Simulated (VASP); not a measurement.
# LaSi7O15 (a cell with a defect): single point with PBE

System: LaSi7O15 (a cell with a defect).

```
CELL_PARAMETERS angstrom
0.00000 5.08139 7.09441
5.08139 0.00000 7.09441
5.08139 5.08139 0.00000
ATOMIC_POSITIONS crystal
Si 0.24332 0.25407 0.44725
Si 0.74432 0.74471 0.95833
Si 0.01896 0.70694 0.16934
Si 0.68271 0.03982 0.50595
Si 0.41043 0.85498 0.34215
Si 0.96356 0.30476 0.89359
Si 0.01061 0.00773 0.31820
La 0.48932 0.49312 0.77735
O 0.14835 0.21257 0.69252
O 0.53037 0.78480 0.11681
O 0.90177 0.89184 0.32084
O 0.46877 0.20528 0.42496
O 0.83471 0.80267 0.05864
O 0.21168 0.83555 0.42498
O 0.75625 0.34112 0.90153
O 0.06570 0.12404 0.09550
O 0.55040 0.70373 0.51519
O 0.30004 0.10291 0.31658
O 0.92342 0.51231 0.90915
O 0.21667 0.69048 0.00891
O 0.78984 0.15209 0.47706
O 0.07711 0.49459 0.34398
O 0.67498 0.90587 0.73611
```

| Property | Result |
| --- | --- |
| Program | VASP 6.6.1 |
| Task | single point |
| Functional | PBE |
| Potentials or basis | VASP PAW PBE potentials, release 64 (Si, La, O) |
| Cutoff | 520 eV |
| k mesh | 1 × 1 × 1 |
| Occupations | fermi-dirac, width 0.01 eV |
| Spin | no spin polarisation |
| Dipole correction | no |
| Charge | 1 |
| Further INCAR settings | ALGO = Normal; EDIFF = 1e-06; NBANDS = 82; NELECT = 128.0 |

* Largest force: 0.118 eV/Å

Forces in eV/Å, atoms in the order of the input:
```
Si   0.000 -0.011  0.011
Si  -0.006 -0.044  0.016
Si   0.085 -0.008 -0.048
Si   0.003 -0.014 -0.040
Si  -0.004 -0.066 -0.004
Si  -0.030  0.072  0.048
Si  -0.018  0.012  0.016
La   0.016  0.022  0.035
O    0.017 -0.009  0.003
O    0.006  0.007 -0.005
O   -0.024 -0.004 -0.013
O    0.002 -0.022 -0.024
O   -0.006  0.000 -0.011
O   -0.004  0.034 -0.004
O    0.013 -0.082 -0.062
O   -0.001 -0.040  0.012
O    0.012  0.097 -0.030
O   -0.012  0.011 -0.011
O   -0.013  0.001 -0.013
O   -0.087  0.016  0.079
O    0.059  0.003  0.029
O   -0.002 -0.001  0.014
O   -0.007  0.026  0.000
```

Levels at points of the mesh, in eV from the Fermi level:
| k point | band 62 | band 63 | band 64 | band 65 | band 66 | band 67 |
| --- | --- | --- | --- | --- | --- | --- |
| (0.00, 0.00, 0.00) | -0.49 | -0.38 | -0.36 | 4.21 | 4.99 | 5.00 |

Run time: 110 s on 1 thread of Intel(R) Xeon(R) Platinum 8488C (Sapphire Rapids) (shared host), peak memory 0.55 GiB.

Caveat: the k points lie up to 0.98 Å⁻¹ apart; the cell carries a net charge on a neutralising background, which shifts energy and pressure; the cell is charged against a uniform background, so pressure and absolute levels hang on convention; spin-orbit coupling is left out, which moves the levels of the heavy elements.
